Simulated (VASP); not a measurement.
# Ta2Si2Ge (P-6m2) in VASP: single point with PBE

Aim: the single point of Ta2Si2Ge with PBE.

Everything below comes from runs of VASP 6.6.1. Logs are shortened: lines on timing, memory, paths and dates and some standing lists are left out, and cuts for length are marked.

## 1. The cell of the first run

It takes space group P-6m2 (No. 187, hexagonal). Conventional cell: a = 2.963 Å, b = 2.963 Å, c = 11.644 Å, α = 90.00°, β = 90.00°, γ = 120.00°. Ta (site symmetry 3m) has 1 Ge at 2.60 Å and 3 Si at 2.68 Å and 6 Ta at 2.96 Å within 3.4 Å. Within 3.1 Å of Si (site symmetry 3m) lie 7 Si at 2.32 to 2.96 Å and 3 Ta at 2.68 Å. Ge (site symmetry -6m2) has 2 Ta at 2.60 Å and 6 Ge at 2.96 Å within 3.4 Å.

## 2. Single point, PBE

Contents of INCAR:

```
SYSTEM = Ta2Si2Ge
PREC = Accurate
ENCUT = 500
EDIFF = 1E-6
ISMEAR = 0
SIGMA = 0.1
LREAL = .FALSE.
LASPH = .TRUE.
NELM = 120
ALGO = Normal
ISIF = 2
LWAVE = .FALSE.
LCHARG = .TRUE.
GGA = PE
LELF = .TRUE.
LVHAR = .TRUE.
NBANDS = 30
GGA_COMPAT = .FALSE.
```

Contents of KPOINTS:

```
regular mesh
0
G
  12 12 4
  0 0 0
```

Contents of POSCAR:

```
Ta2Si2Ge
1.0
    2.9625773217      0.0000000000      0.0000000000
   -1.4812886608      2.5656672213      0.0000000000
    0.0000000000      0.0000000000     11.6440049123
Ta Si Ge
2 2 1
Direct
    0.3333333333      0.6666666667      0.2234165923
    0.3333333333      0.6666666667      0.7765834077
    0.6666666667      0.3333333333      0.4002002331
    0.6666666667      0.3333333333      0.5997997669
    0.3333333333      0.6666666667      0.0000000000
```

Potentials or basis: VASP PAW PBE potentials, release 64 (Ta_pv, Si, Ge_d).

Started as:

```bash
$ cat potpaw_PBE.64/Ta_pv/POTCAR potpaw_PBE.64/Si/POTCAR potpaw_PBE.64/Ge_d/POTCAR > POTCAR
$ mpirun -np 1 vasp_std > vasp.out
```

OUTCAR:

```text
SYSTEM = Ta2Si2Ge
   PREC = Accurate
   ENCUT = 500
   EDIFF = 1E-6
   ISMEAR = 0
   LREAL = .FALSE.
   LASPH = .TRUE.
   NELM = 120
   ISIF = 2
   GGA = PE

 ion  position               nearest neighbor table
   1  0.333  0.667  0.223-   5 2.60   3 2.68   3 2.68   3 2.68
   2  0.333  0.667  0.777-   5 2.60   4 2.68   4 2.68   4 2.68
   3  0.667  0.333  0.400-   4 2.32   1 2.68   1 2.68   1 2.68
   4  0.667  0.333  0.600-   3 2.32   2 2.68   2 2.68   2 2.68
   5  0.333  0.667  0.000-   1 2.60   2 2.60

  LATTYP: Found a hexagonal cell.
 ALAT       =     2.9625773217
 C/A-ratio  =     3.9303632101

  Lattice vectors:

 A1 = (   2.9625773217,   0.0000000000,   0.0000000000)
 A2 = (  -1.4812886608,   2.5656672213,   0.0000000000)
 A3 = (   0.0000000000,   0.0000000000,  11.6440049123)

Analysis of symmetry for initial positions (statically):
=====================================================================
 Subroutine PRICEL returns:
 Original cell was already a primitive cell.

 Routine SETGRP: Setting up the symmetry group for a
 hexagonal supercell.

 Subroutine GETGRP returns: Found 12 space group operations
 (whereof 12 operations were pure point group operations)
 out of a pool of 24 trial point group operations.

The static configuration has the point symmetry D_3h.

Analysis of symmetry for dynamics (positions and initial velocities):
=====================================================================
 Subroutine PRICEL returns:
 Original cell was already a primitive cell.

 Routine SETGRP: Setting up the symmetry group for a
 hexagonal supercell.

 Subroutine GETGRP returns: Found 12 space group operations
 (whereof 12 operations were pure point group operations)
 out of a pool of 24 trial point group operations.

The dynamic configuration has the point symmetry D_3h.

 Subroutine INISYM returns: Found 12 space group operations
 (whereof 12 operations are pure point group operations),
 and found     1 'primitive' translations

----------------------------------------------------------------------------------------

                                     Primitive cell

  volume of cell :      88.5059

  direct lattice vectors                    reciprocal lattice vectors
     2.962577322  0.000000000  0.000000000     0.337543933  0.194881080  0.000000000
    -1.481288661  2.565667221  0.000000000     0.000000000  0.389762161  0.000000000
     0.000000000  0.000000000 11.644004912     0.000000000  0.000000000  0.085881104

  length of vectors
     2.962577322  2.962577322 11.644004912     0.389762161  0.389762161  0.085881104

  position of ions in fractional coordinates (direct lattice)
     0.333333333  0.666666667  0.223416592
     0.333333333  0.666666667  0.776583408
     0.666666667  0.333333333  0.400200233
     0.666666667  0.333333333  0.599799767
     0.333333333  0.666666667  0.000000000

  ion indices of the primitive-cell ions
   primitive index   ion index
                 1           1
                 2           2
                 3           3
                 4           4
                 5           5

----------------------------------------------------------------------------------------

 KPOINTS: regular mesh

Automatic generation of k-mesh.
 Grid dimensions read from file:
 generate k-points for:   12   12    4

 Generating k-lattice:

  Cartesian coordinates                     Fractional coordinates (reciprocal lattice)
     0.028128661  0.016240090  0.000000000     0.083333333  0.000000000  0.000000000
     0.000000000  0.032480180  0.000000000     0.000000000  0.083333333  0.000000000
     0.000000000  0.000000000  0.021470276     0.000000000  0.000000000  0.250000000

  Length of vectors
     0.032480180  0.032480180  0.021470276

  Shift w.r.t. Gamma in fractional coordinates (k-lattice)
     0.000000000  0.000000000  0.000000000

 Subroutine IBZKPT returns following result:
 ===========================================

 Found     57 irreducible k-points:

 Following reciprocal coordinates:
            Coordinates               Weight
  0.000000  0.000000  0.000000      1.000000
  0.083333 -0.000000  0.000000      6.000000
  0.166667 -0.000000  0.000000      6.000000
  0.250000 -0.000000  0.000000      6.000000
  0.333333 -0.000000  0.000000      6.000000
  0.416667 -0.000000  0.000000      6.000000
[... 16 lines left out ...]
  0.250000 -0.000000  0.250000     12.000000
  0.333333 -0.000000  0.250000     12.000000
 [... further k-points ...]
   k-points           NKPTS =     57   k-points in BZ     NKDIM =     57   number of bands    NBANDS=     30
   number of dos      NEDOS =    301   number of ions     NIONS =      5
   total plane-waves  NPLWV =  51840
   dimension x,y,z NGX =    24 NGY =   24 NGZ =   90
   dimension x,y,z NGXF=    48 NGYF=   48 NGZF=  180
   ions per type =               2   2   1
   NGX,Y,Z   is equivalent  to a cutoff of  13.47, 13.47, 12.85 a.u.
   NGXF,Y,Z  is equivalent  to a cutoff of  26.94, 26.94, 25.70 a.u.
 SYSTEM =  Ta2Si2Ge
   PREC   = accura    normal or accurate (medium, high low for compatibility)
   ISTART =      0    job   : 0-new  1-cont  2-samecut
   ICHARG =      2    charge: 1-file 2-atom 10-const
   ISPIN  =      1    spin polarized calculation?
   LNONCOLLINEAR =      F non collinear calculations
   LSORBIT =      F    spin-orbit coupling
   LASPH  =      T    aspherical Exc in radial PAW
   ENCUT  =  500.0 eV  36.75 Ry    6.06 a.u.   5.40  5.40 21.23*2*pi/ulx,y,z
   NELM   =    120;   NELMIN=  2; NELMDL= -5     # of ELM steps
   EDIFF  = 0.1E-05   stopping-criterion for ELM
   LREAL  =      F    real-space projection
[... 7 lines left out ...]
   TEBEG  =    0.0;   TEEND  =   0.0 temperature during run
   PSTRESS=    0.0 pullay stress
   NELECT =      44.0000    total number of electrons
   NUPDOWN=      -1.0000    fix difference up-down
   EMIN   =  10.00;   EMAX   =-10.00  energy-range for DOS
   EFERMI =   0.00;   METHOD = LEGACY
   ISMEAR =     0;   SIGMA  =   0.10  broadening in eV -4-tet -1-fermi 0-gaus
   EFERMI_NEDOS =   21; number of points for ismear=-14 and -15
   IALGO  =     38    algorithm
   IMIX   =      4    mixing-type and parameters
     AMIX     =   0.40;   BMIX     =  1.00
     AMIX_MAG =   1.60;   BMIX_MAG =  1.00
  volume/ion in A,a.u.               =      17.70       119.45
  Fermi-wavevector in a.u.,A,eV,Ry     =   1.296885  2.450758 22.883797  1.681912
  Thomas-Fermi vector in A             =   2.428313
   LORBIT       =      0    0 simple, 1 ext, 2 COOP (PROOUT), +10 PAW based schemes
   GGA     = PE    functional components
   LHFCALC =     F    Hartree Fock is set to
   AEXX    =    0.0000 exact exchange contribution
   IVDW    =     0    specifies the selected vdW correction
   LEPSILON=     F    determine dielectric tensor
   LRPA    =     F    only Hartree local field effects (RPA)
 non-spin polarized calculation
 Gauss-broadening in eV      SIGMA  =   0.10
  energy-cutoff  :      500.00
  volume of cell :       88.51
 maximum number of plane-waves:      2310
 NGX is ok and might be reduce to    24

 number of electron      44.0000007 magnetization

 Free energy of the ion-electron system (eV)
  ---------------------------------------------------
  ext. energy  EPLUGINS =         0.00000000
  ---------------------------------------------------
  free energy    TOTEN  =       -37.63670526 eV

  energy without entropy =      -37.60876214  energy(sigma->0) =      -37.62273370

 E-fermi :   7.0843     XC(G=0): -11.5125

 val. band max:        7.0714281597   @ k =   0.2500   0.0833   0.2500
 cond. band min:       7.0853075807   @ k =   0.3333   0.0833   0.0000
 fundamental gap:      0.0138794210
 Fermi energy:         7.0842950947

 k-point     1 :       0.0000    0.0000    0.0000
  band No.  band energies     occupation
      1     -27.5674      2.00000
      2     -27.5624      2.00000
      3     -26.9101      2.00000
      4     -26.9101      2.00000
      5     -26.9100      2.00000
      6     -26.9100      2.00000
[... 22 lines left out ...]
     29      13.3873      0.00000
     30      13.3873      0.00000

 k-point     2 :       0.0833   -0.0000    0.0000
  band No.  band energies     occupation
      1     -27.5586      2.00000
      2     -27.5536      2.00000
      3     -26.9690      2.00000
      4     -26.9689      2.00000
      5     -26.9235      2.00000
      6     -26.9234      2.00000
[... 22 lines left out ...]
     29      12.2514      0.00000
     30      13.0633      0.00000

 k-point     3 :       0.1667   -0.0000    0.0000
  band No.  band energies     occupation
      1     -27.5345      2.00000
      2     -27.5296      2.00000
      3     -27.1272      2.00000
      4     -27.1271      2.00000
      5     -26.9599      2.00000
      6     -26.9598      2.00000
[... 22 lines left out ...]
     29      10.6116      0.00000
     30      12.4133      0.00000

 k-point     4 :       0.2500   -0.0000    0.0000
  band No.  band energies     occupation
      1     -27.5015      2.00000
      2     -27.4967      2.00000
      3     -27.3372      2.00000
      4     -27.3372      2.00000
      5     -27.0093      2.00000
      6     -27.0091      2.00000
[... 22 lines left out ...]
     29       9.9588      0.00000
     30      11.7883      0.00000

 k-point     5 :       0.3333   -0.0000    0.0000
  band No.  band energies     occupation
      1     -27.5426      2.00000
      2     -27.5425      2.00000
      3     -27.4668      2.00000
      4     -27.4622      2.00000
      5     -27.0581      2.00000
      6     -27.0580      2.00000
[... 22 lines left out ...]
     29      10.8341      0.00000
     30      11.5237      0.00000
[... 526 lines left out ...]
     29      12.2902      0.00000
     30      13.1035      0.00000

 k-point    22 :       0.1667   -0.0000    0.2500
  band No.  band energies     occupation
      1     -27.5344      2.00000
      2     -27.5296      2.00000
      3     -27.1272      2.00000
      4     -27.1271      2.00000
      5     -26.9599      2.00000
      6     -26.9598      2.00000
[... 22 lines left out ...]
     29      11.1064      0.00000
     30      12.4865      0.00000

 k-point    23 :       0.2500   -0.0000    0.2500
  band No.  band energies     occupation
      1     -27.5015      2.00000
      2     -27.4968      2.00000
      3     -27.3373      2.00000
      4     -27.3372      2.00000
      5     -27.0092      2.00000
      6     -27.0091      2.00000
[... 22 lines left out ...]
     29      10.2334      0.00000
     30      11.7672      0.00000

 k-point    24 :       0.3333   -0.0000    0.2500
  band No.  band energies     occupation
      1     -27.5426      2.00000
      2     -27.5425      2.00000
      3     -27.4668      2.00000
      4     -27.4622      2.00000
      5     -27.0581      2.00000
      6     -27.0580      2.00000
[... 22 lines left out ...]
     29      10.8099      0.00000
     30      11.5876      0.00000

 [... further k-points ...]

------------------------ aborting loop because EDIFF is reached ----------------------------------------

  FORCE on cell =-STRESS in cart. coord.  units (eV):
  Direction    XX          YY          ZZ          XY          YZ          ZX
  --------------------------------------------------------------------------------------
  -------------------------------------------------------------------------------------
  Total        0.0146905      0.0146905      0.0122821      0.0000000      0.0000000     -0.0000000
  in kB        0.2659341      0.2659341      0.2223365      0.0000000      0.0000000     -0.0000000
  external PRESSURE =       0.2514016 kB  Pullay stress =       0.0000000 kB

 VOLUME and BASIS-vectors are now :
 -----------------------------------------------------------------------------
  energy-cutoff  :      500.00
  volume of cell :       88.51
      direct lattice vectors                 reciprocal lattice vectors
     2.962577322  0.000000000  0.000000000     0.337543933  0.194881080  0.000000000
    -1.481288661  2.565667221  0.000000000     0.000000000  0.389762161  0.000000000
     0.000000000  0.000000000 11.644004912     0.000000000  0.000000000  0.085881104

 POSITION                                       TOTAL-FORCE (eV/Angst)
 -----------------------------------------------------------------------------------
     -0.00000      1.71044      2.60146         0.000000      0.000000     -0.000578
     -0.00000      1.71044      9.04254        -0.000000      0.000000      0.000578
      1.48129      0.85522      4.65993         0.000000      0.000000      0.016233
      1.48129      0.85522      6.98407         0.000000     -0.000000     -0.016233
     -0.00000      1.71044      0.00000        -0.000000      0.000000      0.000000
 -----------------------------------------------------------------------------------
    total drift:                                0.000000     -0.000000     -0.000000

  FREE ENERGIE OF THE ION-ELECTRON SYSTEM (eV)
  ---------------------------------------------------
  free  energy   TOTEN  =       -37.6367052596 eV

  energy  without entropy=      -37.6087621441  energy(sigma->0) =      -37.62273370
```

Wall time 2.7 min (1 thread of Intel Xeon 8481C, shared host); peak memory 0.31 GiB.

Results:

| Property | Result |
| --- | --- |
| Free energy | -37.6367 eV |
| Pressure | 0.0 GPa |
| Largest force | 0.016 eV/Å |
| Band gap on the k mesh | zero (bands 22 and 23 overlap by 2.10 eV) |

Forces in eV/Å, atoms in the order of the input:
```
Ta   0.000  0.000 -0.001
Ta   0.000  0.000  0.001
Si   0.000  0.000  0.016
Si   0.000  0.000 -0.016
Ge   0.000  0.000  0.000
```

Levels at points of the mesh, in eV from the Fermi level:
```csv
k point,band 20,band 21,band 22,band 23,band 24,band 25
"(0.00, 0.00, 0.00)",0.37,0.38,0.38,2.22,2.69,2.69
"(0.50, 0.00, 0.00)",-2.42,-0.99,-0.67,0.63,1.03,1.05
"(0.00, 0.00, 0.50)",0.37,0.38,0.38,1.76,2.72,2.72
"(0.50, 0.00, 0.50)",-2.73,-1.48,-0.05,0.76,0.86,1.26
```

Caveat: spin-orbit coupling is left out, which moves the levels of the heavy elements.
